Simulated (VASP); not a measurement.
Lu: relaxation of cell and atoms with r2SCAN

Lu:

```
Lu
1.0
     0.00000    3.37000    3.37000
     3.37000    0.00000    3.37000
     3.37000    3.37000    0.00000
Lu
2
Direct
  0.00000 0.00000 0.00000
  0.25000 0.25000 0.25000
```

This isn't the form of Lu at room conditions, which is hcp.

```
Program                : VASP 6.6.1
Task                   : relaxation of cell and atoms
Functional             : r2SCAN
Potentials or basis    : VASP PAW PBE potentials, release 64 (Lu)
Cutoff                 : 600 eV
k mesh                 : 6 × 6 × 6
Occupations            : fermi-dirac, width 0.1 eV
Spin                   : no spin polarisation
Target pressure        : 20 GPa
Dipole correction      : no
Further INCAR settings : ALGO = Normal; EDIFF = 1e-06; IBRION = 2; EDIFFG = -0.01; NSW = 80; ISIF = 3
```

```
Relaxed volume                                             : 24.06 Å³/atom
Relaxed cell                                               : a = 4.083 Å, b = 4.083 Å, c = 4.083 Å, α = 60.00°, β = 60.00°, γ = 60.00°
Space group after relaxing (to 0.1 Å)                      : Fd-3m (No. 227)
Energy change on relaxing (the run minimises the enthalpy) : +694.8 meV/atom
Ionic steps                                                : 26
Pressure after relaxing                                    : 19.9 GPa
Band gap on the k mesh                                     : zero (bands 25 and 26 overlap by 1.81 eV)
```

Step by step:
```tsv
step	energy change (eV)	largest force (eV/Å)	pressure (GPa)	volume (Å³)
1	0.0000	0.0000	2.26	76.55
2	3.1165	0.0000	43.28	38.54
3	1.4230	0.0000	20.55	47.85
4	1.3620	0.0000	19.74	48.34
5	1.3623	0.0000	19.64	48.34
6	1.3632	0.0000	19.72	48.33
7	1.3632	0.0000	19.71	48.33
8	1.3632	0.0000	19.71	48.33
9	1.3632	0.0000	19.71	48.33
10	1.3633	0.0000	19.73	48.33
11	1.3634	0.0000	19.78	48.33
12	1.3636	0.0000	19.63	48.33
13	1.3640	0.0000	19.61	48.32
14	1.3649	0.0000	19.75	48.32
15	1.3665	0.0000	18.98	48.30
16	1.3699	0.0000	19.91	48.28
17	1.3702	0.0000	19.70	48.27
18	1.3708	0.0000	19.77	48.27
19	1.3722	0.0000	19.80	48.26
20	1.3748	0.0000	19.45	48.24
21	1.3801	0.0000	19.84	48.19
22	1.3823	0.0000	19.57	48.18
23	1.3866	0.0000	19.91	48.14
24	1.3878	0.0000	19.92	48.13
25	1.3883	0.0000	19.85	48.13
26	1.3895	0.0000	19.95	48.12
```

Final structure:
```
Lu
1.0
     0.00000    2.88684    2.88684
     2.88684    0.00000    2.88684
     2.88684    2.88684    0.00000
Lu
2
Direct
  0.00000 0.00000 0.00000
  0.25000 0.25000 0.25000
```

Levels at points of the mesh, in eV from the Fermi level:
```csv
k point,band 21,band 22,band 23,band 24,band 25,band 26,band 27,band 28,band 29,band 30
"(0.00, 0.00, 0.00)",-5.57,-5.57,-5.57,-0.62,-0.62,1.28,1.28,1.28,3.92,3.92
"(0.50, 0.00, 0.00)",-5.59,-5.58,-2.13,-1.53,-0.57,-0.57,1.07,1.07,2.20,5.85
"(0.50, 0.50, 0.00)",-5.61,-5.61,-2.39,-2.39,1.24,1.24,1.27,1.27,3.36,3.36
```

Run time: 34 min on 1 thread of Intel(R) Xeon(R) 6975P-C (Granite Rapids), on a shared host, peak memory 0.32 GiB.

Caveat: the cell is relaxed towards a set pressure, so the run minimises the enthalpy, not the energy; the volume moved by over 15 % at a fixed basis, so the end points are rough; the PAW data sets were made with another functional, which shifts forces and pressure a little; spin-orbit coupling is left out, which moves the levels of the heavy elements.
